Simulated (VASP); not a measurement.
Crystal: Be3TeSe2.

```
Be Te Se
1.0
     4.08700    0.00000    0.00000
    -2.04350    3.53944    0.00000
     0.00000    0.00000    7.85854
Be Te Se
3 1 2
Direct
  0.33333 0.66667 0.82051
  0.33333 0.66667 0.17949
  0.33333 0.66667 0.00000
  0.00000 0.00000 0.00000
  0.00000 0.00000 0.37510
  0.00000 0.00000 0.62490
```

The cell was generated, and may not be a known phase.

```yaml
Program: VASP 6.6.1
Task: relaxation of cell and atoms
Functional: PBE
Potentials_or_basis: VASP PAW PBE potentials, release 64 (Be, Te, Se)
Cutoff: 600 eV
k_mesh: 3 × 3 × 2
Occupations: gaussian, width 0.15 eV
Spin: no spin polarisation
```

At the start: pressure 28.4 GPa; volume 18.95 Å³/atom.

**Question.** Where does the relaxation end?

**Answer.** Over 14 steps the energy falls by 2182.3 meV/atom and the volume is 32.14 Å³/atom (+69.6 %); space group P-6m2 (No. 187, to 0.1 Å) before and after.

Step by step:
```tsv
step	energy change (eV)	largest force (eV/Å)	pressure (GPa)	volume (Å³)
1	0.0000	13.6185	28.39	113.68
2	-11.2977	1.0584	-5.59	168.05
3	-11.4975	1.0227	-5.25	171.43
4	-11.8770	0.7567	-5.02	178.17
5	-12.3274	0.1813	-4.87	191.56
6	-11.8095	1.4484	-4.98	218.02
7	-12.3740	0.4531	-4.81	198.90
8	-12.7647	0.2838	5.03	169.91
9	-13.0049	0.3676	0.42	180.06
10	-13.0048	0.3649	0.56	179.69
11	-13.0311	0.3079	0.47	181.70
12	-13.0811	0.1539	0.20	187.77
13	-13.0696	0.1498	-0.33	200.00
14	-13.0937	0.0347	-0.02	192.84
```

Final structure:
```
Be Te Se
1.0
     3.81296    0.00000    0.00000
    -1.90648    3.30212    0.00000
     0.00000    0.00000   15.31594
Be Te Se
3 1 2
Direct
  0.33333 0.66667 0.70788
  0.33333 0.66667 0.29212
  0.33333 0.66667 0.00000
  0.00000 0.00000 0.00000
  0.00000 0.00000 0.29268
  0.00000 0.00000 0.70732
```

Caveat: the k points lie up to 0.63 Å⁻¹ apart in the final cell; the volume moved by over 15 % at a fixed basis, so the end points are rough; the relaxation stopped at a loose force limit of 0.08 eV/Å, so its end isn't a converged minimum.

Timing: the PBE cell relaxation behind this (6 atoms in its input) took 9.2 min (wall time) on one MPI rank of Intel Xeon (Emerald Rapids). Command: `mpirun -np 1 vasp_std > vasp.out`. The host was shared, so the time is rough.
